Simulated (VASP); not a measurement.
# Sr4TmSi (Cmmm) in VASP: further runs

Sr4TmSi is run at these levels: PBE; tasks: relaxation of cell and atoms, single point.

Program: VASP 6.6.1. These are calculated values, not measurements. Logs are shortened: lines on timing, memory, paths and dates and some standing lists are left out, and cuts for length are marked.

## 1. The cell of the first run

Symmetry: Cmmm, No. 65, orthorhombic system. The conventional cell has a = 9.361 Å, b = 9.442 Å, c = 4.189 Å, α = 90.00°, β = 90.00°, γ = 90.00°. Sr (site symmetry m2m) has 1 Tm at 2.79 Å and 2 Si at 2.85 Å within 3.7 Å. Within 3.7 Å of Sr (site symmetry 2mm) lie 2 Tm at 2.76 Å and 1 Si at 2.88 Å and 1 Sr at 3.61 Å. Within 3.6 Å of Tm (site symmetry mmm) lie 6 Sr at 2.76 to 2.79 Å. Si (site symmetry mmm) has 6 Sr at 2.85 to 2.88 Å within 3.7 Å.

The cell was generated, and may not be a known phase.

## 2. Relaxation of cell and atoms, PBE

Input file INCAR:

```
PREC     = Accurate       # precision mode
ENCUT    = 500            # plane-wave cutoff, eV
EDIFF    = 1E-7           # SCF threshold, eV
ISMEAR   = 0              # smearing method
SIGMA    = 0.2            # smearing width, eV
LREAL    = F              # projectors in reciprocal space
LASPH    = T              # aspherical terms in the spheres
NELM     = 200            # most SCF steps
ALGO     = Normal         # electronic algorithm
ISIF     = 3              # what is computed and relaxed
LWAVE    = F              # write WAVECAR
LCHARG   = F              # write CHGCAR
GGA      = PE             # functional
IBRION   = 2              # ionic algorithm
NSW      = 36             # ionic steps
EDIFFG   = -0.08          # ionic threshold
GGA_COMPAT= F            
NELMIN   = 4            
LMAXMIX  = 6              # l up to which the mixer works
```

Input file KPOINTS:

```
regular mesh
0
Gamma
  3 3 4
```

Input file POSCAR:

```
Sr4TmSi
1.0
    4.6804212600     -4.7208721900      0.0000000000
    4.6804212600      4.7208721900      0.0000000000
    0.0000000000      0.0000000000      4.1887937000
Sr Tm Si
4 1 1
Direct
    0.7958980100      0.2041019900      0.5000000000
    0.3072359900      0.3072359900      0.0000000000
    0.6927640100      0.6927640100      0.0000000000
    0.2041019900      0.7958980100      0.5000000000
    0.5000000000      0.5000000000      0.5000000000
    0.0000000000      0.0000000000      0.0000000000
```

Potentials or basis: VASP PAW PBE potentials, release 64 (Sr_sv, Tm_3, Si), 4f in core.

Command:

```console
cat potpaw_PBE.64/Sr_sv/POTCAR potpaw_PBE.64/Tm_3/POTCAR potpaw_PBE.64/Si/POTCAR > POTCAR
mpirun -np 1 vasp_std > vasp.out
```

OUTCAR:

```text
PREC = Accurate
   ENCUT = 500
   EDIFF = 1E-7
   ISMEAR = 0
   LREAL = F
   LASPH = T
   NELM = 200
   ISIF = 3
   GGA = PE
   IBRION = 2
   NSW = 36
   EDIFFG = -0.08
   NELMIN = 4

 ion  position               nearest neighbor table
   1  0.796  0.204  0.500-   5 2.79   6 2.85   6 2.85   4 3.85   2 3.93   2 3.93   3 3.93   3 3.93
                             2 4.05   2 4.05   3 4.05   3 4.05   4 4.76   4 4.76
   2  0.307  0.307  0.000-   5 2.76   5 2.76   6 2.88   3 3.61   4 3.93   1 3.93   4 3.93   1 3.93
                             4 4.05   4 4.05   1 4.05   1 4.05   3 4.84   3 4.84
   3  0.693  0.693  0.000-   5 2.76   5 2.76   6 2.88   2 3.61   4 3.93   1 3.93   4 3.93   1 3.93
                             4 4.05   4 4.05   1 4.05   1 4.05   2 4.84   2 4.84
   4  0.204  0.796  0.500-   5 2.79   6 2.85   6 2.85   1 3.85   3 3.93   2 3.93   3 3.93   2 3.93
                             2 4.05   2 4.05   3 4.05   3 4.05   1 4.76   1 4.76
   5  0.500  0.500  0.500-   2 2.76   3 2.76   2 2.76   3 2.76   1 2.79   4 2.79
   6  0.000  0.000  0.000-   1 2.85   4 2.85   1 2.85   4 2.85   3 2.88   2 2.88

  LATTYP: Found a base centered orthorhombic cell.
 ALAT       =     9.3608425200
 B/A-ratio  =     1.0086425832
 C/A-ratio  =     0.4474804155

  Lattice vectors:

 A1 = (   4.6804212600,  -4.7208721900,   0.0000000000)
 A2 = (   4.6804212600,   4.7208721900,   0.0000000000)
 A3 = (   0.0000000000,   0.0000000000,   4.1887937000)

Analysis of symmetry for initial positions (statically):
=====================================================================
 Subroutine PRICEL returns:
 Original cell was already a primitive cell.

 Routine SETGRP: Setting up the symmetry group for a
 base centered orthorhombic supercell.

 Subroutine GETGRP returns: Found  8 space group operations
 (whereof  8 operations were pure point group operations)
 out of a pool of  8 trial point group operations.

The static configuration has the point symmetry D_2h.

Analysis of symmetry for dynamics (positions and initial velocities):
=====================================================================
 Subroutine PRICEL returns:
 Original cell was already a primitive cell.

 Routine SETGRP: Setting up the symmetry group for a
 base centered orthorhombic supercell.

 Subroutine GETGRP returns: Found  8 space group operations
 (whereof  8 operations were pure point group operations)
 out of a pool of  8 trial point group operations.

The dynamic configuration has the point symmetry D_2h.

 Subroutine INISYM returns: Found  8 space group operations
 (whereof  8 operations are pure point group operations),
 and found     1 'primitive' translations

----------------------------------------------------------------------------------------

                                     Primitive cell

  volume of cell :     185.1084

  direct lattice vectors                    reciprocal lattice vectors
     4.680421260 -4.720872190  0.000000000     0.106827991 -0.105912632  0.000000000
     4.680421260  4.720872190  0.000000000     0.106827991  0.105912632  0.000000000
     0.000000000  0.000000000  4.188793700     0.000000000  0.000000000  0.238732215

  length of vectors
     6.647779885  6.647779885  4.188793700     0.150431730  0.150431730  0.238732215

  position of ions in fractional coordinates (direct lattice)
     0.795898010  0.204101990  0.500000000
     0.307235990  0.307235990  0.000000000
     0.692764010  0.692764010  0.000000000
     0.204101990  0.795898010  0.500000000
     0.500000000  0.500000000  0.500000000
     0.000000000  0.000000000  0.000000000

  ion indices of the primitive-cell ions
   primitive index   ion index
                 1           1
                 2           2
                 3           3
                 4           4
                 5           5
                 6           6

----------------------------------------------------------------------------------------

 KPOINTS: regular mesh

Automatic generation of k-mesh.
 Grid dimensions read from file:
 generate k-points for:    3    3    4

 Generating k-lattice:

  Cartesian coordinates                     Fractional coordinates (reciprocal lattice)
     0.035609330 -0.035304211  0.000000000     0.333333333  0.000000000  0.000000000
     0.035609330  0.035304211  0.000000000     0.000000000  0.333333333  0.000000000
     0.000000000  0.000000000  0.059683054     0.000000000  0.000000000  0.250000000

  Length of vectors
     0.050143910  0.050143910  0.059683054

  Shift w.r.t. Gamma in fractional coordinates (k-lattice)
     0.000000000  0.000000000  0.000000000

 Subroutine IBZKPT returns following result:
 ===========================================

 Found     12 irreducible k-points:

 Following reciprocal coordinates:
            Coordinates               Weight
  0.000000  0.000000  0.000000      1.000000
  0.333333 -0.000000  0.000000      4.000000
  0.333333  0.333333  0.000000      2.000000
 -0.333333  0.333333  0.000000      2.000000
  0.000000  0.000000  0.250000      2.000000
  0.333333 -0.000000  0.250000      8.000000
  0.333333  0.333333  0.250000      4.000000
 -0.333333  0.333333  0.250000      4.000000
  0.000000  0.000000  0.500000      1.000000
  0.333333 -0.000000  0.500000      4.000000
  0.333333  0.333333  0.500000      2.000000
 -0.333333  0.333333  0.500000      2.000000
   k-points           NKPTS =     12   k-points in BZ     NKDIM =     12   number of bands    NBANDS=     31
   number of dos      NEDOS =    301   number of ions     NIONS =      6
   total plane-waves  NPLWV =  73728
   dimension x,y,z NGX =    48 NGY =   48 NGZ =   32
   dimension x,y,z NGXF=    96 NGYF=   96 NGZF=   64
   ions per type =               4   1   1
   NGX,Y,Z   is equivalent  to a cutoff of  12.00, 12.00, 12.70 a.u.
   NGXF,Y,Z  is equivalent  to a cutoff of  24.01, 24.01, 25.40 a.u.
 SYSTEM =  unknown system
   PREC   = accura    normal or accurate (medium, high low for compatibility)
   ISTART =      0    job   : 0-new  1-cont  2-samecut
   ICHARG =      2    charge: 1-file 2-atom 10-const
   ISPIN  =      1    spin polarized calculation?
   LNONCOLLINEAR =      F non collinear calculations
   LSORBIT =      F    spin-orbit coupling
   LASPH  =      T    aspherical Exc in radial PAW
   ENCUT  =  500.0 eV  36.75 Ry    6.06 a.u.  12.12 12.12  7.64*2*pi/ulx,y,z
   NELM   =    200;   NELMIN=  4; NELMDL= -5     # of ELM steps
   EDIFF  = 0.1E-06   stopping-criterion for ELM
   LREAL  =      F    real-space projection
   EDIFFG = -.8E-01   stopping-criterion for IOM
   NSW    =     36    number of steps for IOM
   IBRION =      2    ionic relax: 0-MD 1-quasi-New 2-CG
   NFREE  =      1    steps in history (QN), initial steepest desc. (CG)
   ISIF   =      3    stress and relaxation
   ISYM   =      2    0-nonsym 1-usesym 2-fastsym
   POTIM  = 0.5000    time-step for ionic-motion
   TEBEG  =    0.0;   TEEND  =   0.0 temperature during run
   PSTRESS=    0.0 pullay stress
   NELECT =      53.0000    total number of electrons
   NUPDOWN=      -1.0000    fix difference up-down
   EMIN   =  10.00;   EMAX   =-10.00  energy-range for DOS
   EFERMI =   0.00;   METHOD = LEGACY
   ISMEAR =     0;   SIGMA  =   0.20  broadening in eV -4-tet -1-fermi 0-gaus
   EFERMI_NEDOS =   21; number of points for ismear=-14 and -15
   IALGO  =     38    algorithm
   IMIX   =      4    mixing-type and parameters
     AMIX     =   0.40;   BMIX     =  1.00
     AMIX_MAG =   1.60;   BMIX_MAG =  1.00
  volume/ion in A,a.u.               =      30.85       208.20
  Fermi-wavevector in a.u.,A,eV,Ry     =   1.079008  2.039030 15.840701  1.164259
  Thomas-Fermi vector in A             =   2.214962
   LORBIT       =      0    0 simple, 1 ext, 2 COOP (PROOUT), +10 PAW based schemes
   GGA     = PE    functional components
   LHFCALC =     F    Hartree Fock is set to
   AEXX    =    0.0000 exact exchange contribution
   IVDW    =     0    specifies the selected vdW correction
   LEPSILON=     F    determine dielectric tensor
   LRPA    =     F    only Hartree local field effects (RPA)
 conjugate gradient relaxation of ions
 non-spin polarized calculation
 Gauss-broadening in eV      SIGMA  =   0.20
  energy-cutoff  :      500.00
  volume of cell :      185.11
 maximum number of plane-waves:      4721
   NGX = 25   NGY = 25   NGZ = 15

--------------------------------------- Ionic step        1  -------------------------------------------

 number of electron      52.9999996 magnetization

 Free energy of the ion-electron system (eV)
  ---------------------------------------------------
  ext. energy  EPLUGINS =         0.00000000
  ---------------------------------------------------
  free energy    TOTEN  =        -9.98324465 eV

  energy without entropy =       -9.90896521  energy(sigma->0) =       -9.94610493

 E-fermi :   3.1364     XC(G=0):  -9.0096

 val. band max:        3.1359663254   @ k =   0.0000   0.0000   0.5000
 cond. band min:       3.1522578540   @ k =   0.3333   0.3333   0.0000
 fundamental gap:      0.0162915286
 Fermi energy:         3.1363822324

 k-point     1 :       0.0000    0.0000    0.0000
  band No.  band energies     occupation
      1     -32.2381      2.00000
      2     -32.2300      2.00000
      3     -31.8794      2.00000
      4     -31.8782      2.00000
      5     -22.5899      2.00000
      6     -22.4558      2.00000
[... 510 lines left out ...]
  FREE ENERGIE OF THE ION-ELECTRON SYSTEM (eV)
  ---------------------------------------------------
  free  energy   TOTEN  =       -13.8896612190 eV

  energy  without entropy=      -13.6460644660  energy(sigma->0) =      -13.76786284

[... ionic steps 4 to 18 ...]

--------------------------------------- Ionic step       19  -------------------------------------------

 number of electron      52.9999992 magnetization

------------------------ aborting loop because EDIFF is reached ----------------------------------------

  FORCE on cell =-STRESS in cart. coord.  units (eV):
  Direction    XX          YY          ZZ          XY          YZ          ZX
  --------------------------------------------------------------------------------------
  -------------------------------------------------------------------------------------
  Total       -0.0050840     -0.2124855      0.2134540     -0.0000000      0.0000000      0.0000000
  in kB       -0.0279280     -1.1672432      1.1725637     -0.0000000      0.0000000      0.0000000
  external PRESSURE =      -0.0075358 kB  Pullay stress =       0.0000000 kB
[... 65 lines left out ...]
  energy  without entropy=      -14.9016644671  energy(sigma->0) =      -14.97261121

--------------------------------------- Ionic step       21  -------------------------------------------

 number of electron      52.9999993 magnetization

 Free energy of the ion-electron system (eV)
  ---------------------------------------------------
  ext. energy  EPLUGINS =         0.00000000
  ---------------------------------------------------
  free energy    TOTEN  =       -15.04938643 eV

  energy without entropy =      -14.90559000  energy(sigma->0) =      -14.97748821

 E-fermi :   1.4458     XC(G=0):  -7.4552

 val. band max:        1.4357865267   @ k =  -0.3333   0.3333   0.0000
 cond. band min:       1.4719580520   @ k =   0.3333   0.3333   0.5000
 fundamental gap:      0.0361715254
 Fermi energy:         1.4457821483

 k-point     1 :       0.0000    0.0000    0.0000
  band No.  band energies     occupation
      1     -34.8138      2.00000
      2     -34.8137      2.00000
      3     -34.6161      2.00000
      4     -34.6156      2.00000
      5     -25.1649      2.00000
      6     -25.0963      2.00000
[... 430 lines left out ...]
  FREE ENERGIE OF THE ION-ELECTRON SYSTEM (eV)
  ---------------------------------------------------
  free  energy   TOTEN  =       -15.0493864281 eV

  energy  without entropy=      -14.9055899973  energy(sigma->0) =      -14.97748821

 reached required accuracy - stopping structural energy minimisation
```

It took 11 min on 1 thread of AMD EPYC 9R45 (Zen 5), shared host; peak memory 0.28 GiB.

What came out:

```
Free energy                           : -15.0494 eV
Relaxed volume                        : 48.54 Å³/atom
Relaxed cell                          : a = 8.613 Å, b = 8.613 Å, c = 3.933 Å, α = 90.00°, β = 90.00°, γ = 86.62°
Space group after relaxing (to 0.1 Å) : Cmmm (No. 65)
Energy gained by relaxing             : 844.4 meV/atom
Ionic steps                           : 21
Pressure after relaxing               : 0.0 GPa
Largest force after relaxing          : 0.045 eV/Å
Band gap on the k mesh                : zero (an odd number of electrons rules out a gap without spin polarisation)
```

Forces in eV/Å, atoms in the order of the input:
```
Sr   0.000 -0.022  0.000
Sr   0.045  0.000  0.000
Sr  -0.045  0.000  0.000
Sr   0.000  0.022  0.000
Tm   0.000  0.000  0.000
Si   0.000  0.000  0.000
```

Stress tensor (GPa, compression positive):
```
-0.08  0.00  0.00
 0.00 -0.05  0.00
 0.00  0.00  0.10
```

The path:
```
step  energy change (eV)  largest force (eV/Å)  pressure (GPa)  volume (Å³)
   1              0.0000                2.7497           13.87       185.11
   2             -3.7397                1.2287            1.26       266.24
   3             -3.9064                1.1184           -0.69       301.54
   4             -3.9094                1.1184           -0.45       295.98
   5             -4.1867                0.8625           -0.34       295.00
   6             -4.6329                0.4234            0.40       291.68
   7             -4.6590                0.4133            0.92       290.11
   8             -4.7572                0.3683           -0.07       311.03
   9             -4.7585                0.3613           -0.19       313.95
  10             -4.7944                0.3454           -0.13       310.95
  11             -4.8737                0.3297            0.12       301.76
  12             -4.8650                0.4403            0.85       282.70
  13             -4.9004                0.3291            0.39       294.45
  14             -4.9211                0.3033            0.32       294.47
  15             -4.9804                0.2767            0.13       294.44
  16             -5.0059                0.2477           -0.20       293.91
  17             -5.0173                0.2548           -0.09       294.20
  18             -5.0365                0.2340           -0.07       293.53
  19             -5.0572                0.1741            0.00       291.66
  20             -5.0603                0.1416            0.00       291.56
  21             -5.0661                0.0453           -0.01       291.26
```

Final structure:
```
Sr Tm Si
1.0
     6.26743   -5.90786    0.00000
     6.26743    5.90786    0.00000
     0.00000    0.00000    3.93302
Sr Tm Si
4 1 1
Direct
  0.79739 0.20261 0.50000
  0.24733 0.24733 0.00000
  0.75267 0.75267 0.00000
  0.20261 0.79739 0.50000
  0.50000 0.50000 0.50000
  0.00000 0.00000 0.00000
```

Caveat: the k points lie up to 0.40 Å⁻¹ apart in the final cell, too coarse for converged energies and pressures of a metal; the volume moved by over 15 % at a fixed basis, so the end points are rough; spin-orbit coupling is left out, which moves the levels of the heavy elements; the 4f electrons are frozen in the core, so they carry no moment and show no levels; the relaxation stopped at a loose force limit of 0.08 eV/Å, so its end isn't a converged minimum. Spin polarisation is off, so any magnetic state and its effect on volume and gap are missing.

## 3. Single point, PBE

This run uses another cell than the first one, of 48.52 Å³/atom.

Input file INCAR:

```
ALGO = Normal
EDIFF = 1E-6
ENCUT = 500
GGA = PE
GGA_COMPAT = False
ISIF = 2
ISMEAR = 0
LASPH = True
LCHARG = False
LMAXMIX = 6
LREAL = False
LWAVE = False
NBANDS = 36
NELM = 200
PREC = Accurate
SIGMA = 0.1
```

Input file KPOINTS:

```
k-points
0
Gamma
  4 4 8
```

Input file POSCAR:

```
Sr4TmSi
1.0
    5.9146322326     -6.2912207377      0.0000000000
    5.9146322326      6.2912207377      0.0000000000
    0.0000000000      0.0000000000      3.9115457405
Sr Tm Si
4 1 1
Direct
    0.7023478936      0.7023478936      0.0000000000
    0.7488628061      0.2511371939      0.5000000000
    0.2511371939      0.7488628061      0.5000000000
    0.2976521064      0.2976521064      0.0000000000
    0.0000000000      0.0000000000      0.0000000000
    0.5000000000      0.5000000000      0.5000000000
```

Potentials or basis: VASP PAW PBE potentials, release 64 (Sr_sv, Tm_3, Si), 4f in core.

Command:

```console
cat potpaw_PBE.64/Sr_sv/POTCAR potpaw_PBE.64/Tm_3/POTCAR potpaw_PBE.64/Si/POTCAR > POTCAR
mpirun -np 1 vasp_std > vasp.out
```

It took 8 min on 1 thread of Intel Xeon Platinum 8259CL at 2.50GHz (Skylake/Cascade Lake), shared host; peak memory 0.55 GiB.

The run converged. Its results:

| Item | Value |
| --- | --- |
| Free energy | -14.9139 eV |
| Pressure | 0.0 GPa |
| Largest force | 0.006 eV/Å |
| Band gap on the k mesh | zero (an odd number of electrons rules out a gap without spin polarisation) |

Forces in eV/Å, atoms in the order of the input:
```
Sr   0.005  0.000  0.000
Sr   0.000  0.006  0.000
Sr   0.000 -0.006  0.000
Sr  -0.005  0.000  0.000
Tm   0.000  0.000  0.000
Si   0.000  0.000  0.000
```

Levels at points of the mesh, in eV from the Fermi level:
| k point | band 24 | band 25 | band 26 | band 27 | band 28 | band 29 |
| --- | --- | --- | --- | --- | --- | --- |
| (0.00, 0.00, 0.00) | -1.06 | -0.57 | -0.29 | -0.22 | 0.26 | 0.51 |
| (0.50, 0.00, 0.00) | -1.60 | -0.73 | -0.56 | -0.12 | 0.49 | 0.77 |
| (0.50, 0.50, 0.00) | -0.74 | -0.68 | -0.29 | -0.01 | 0.23 | 0.65 |
| (0.00, 0.00, 0.50) | -1.13 | -0.42 | -0.31 | 0.08 | 0.19 | 0.65 |
| (0.50, 0.00, 0.50) | -1.13 | -0.38 | -0.18 | 0.04 | 0.25 | 0.47 |
| (0.50, 0.50, 0.50) | -1.01 | -0.29 | -0.13 | -0.03 | 0.36 | 0.46 |

Caveat: spin-orbit coupling is left out, which moves the levels of the heavy elements; the 4f electrons are frozen in the core, so they carry no moment and show no levels. Spin polarisation is off, so any magnetic state and its effect on volume and gap are missing.

The gap in the log of VASP goes by the Fermi energy; the results here count the filled bands.